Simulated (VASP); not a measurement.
Co2Pd:

```
Pd Co
1.0
     2.63793    0.00000    0.00000
    -1.31897    2.28451    0.00000
     0.00000    0.00000    6.31934
Pd Co
1 2
Direct
  0.00000 0.00000 0.00000
  0.66667 0.33333 0.34978
  0.33333 0.66667 0.65022
```

* Program: VASP 6.6.1
* Task: relaxation of cell and atoms
* Functional: PBEsol
* Dispersion: D3(BJ)
* Potentials or basis: VASP PAW PBE potentials, release 64 (Pd, Co)
* Cutoff: 600 eV
* k mesh: 12 × 12 × 4
* Occupations: fermi-dirac, width 0.05 eV
* Spin: collinear spin, ferromagnetic start
* Starting moments: [0.0, 2.0, 2.0] μB

At the start: pressure -16.5 GPa; volume 12.69 Å³/atom.

Problem. Where does the relaxation end?

Solution. Over 9 steps the energy falls by 58.4 meV/atom and the volume is 11.65 Å³/atom (-8.2 %); space group P-3m1 (No. 164, to 0.1 Å) before and after; moment 3.63 μB per cell.

The path:
```csv
step,energy change (eV),largest force (eV/Å),pressure (GPa),volume (Å³)
1,0.0000,0.0637,-16.52,38.08
2,0.1869,0.3840,35.32,31.32
3,-0.1746,0.0942,-0.57,35.06
4,-0.1747,0.0983,-0.12,34.99
5,-0.1747,0.1020,0.30,34.93
6,-0.1752,0.0067,0.34,34.92
7,-0.1752,0.0055,0.40,34.92
8,-0.1751,0.0095,-0.55,35.05
9,-0.1752,0.0001,0.00,34.96
```

Final structure:
```xyz
3
Lattice="2.5617 0.0000 0.0000 -1.2808 2.2185 0.0000 0.0000 0.0000 6.1523" Properties=species:S:1:pos:R:3 pbc="T T T"
Pd    0.0000    0.0000    0.0000
Co    1.2808    0.7395    2.1486
Co    0.0000    1.4790    4.0037
```

Caveat: the PAW data sets were made with another functional, which shifts forces and pressure a little.

Time and hardware: the PBEsol+D3(BJ) cell relaxation behind this (3 atoms in its input) took 11 min of wall time on one MPI rank of Intel Xeon Platinum 8488C (Sapphire Rapids). Command: `mpirun -np 1 vasp_std > vasp.out`. The host was shared with other jobs, which can slow a run.
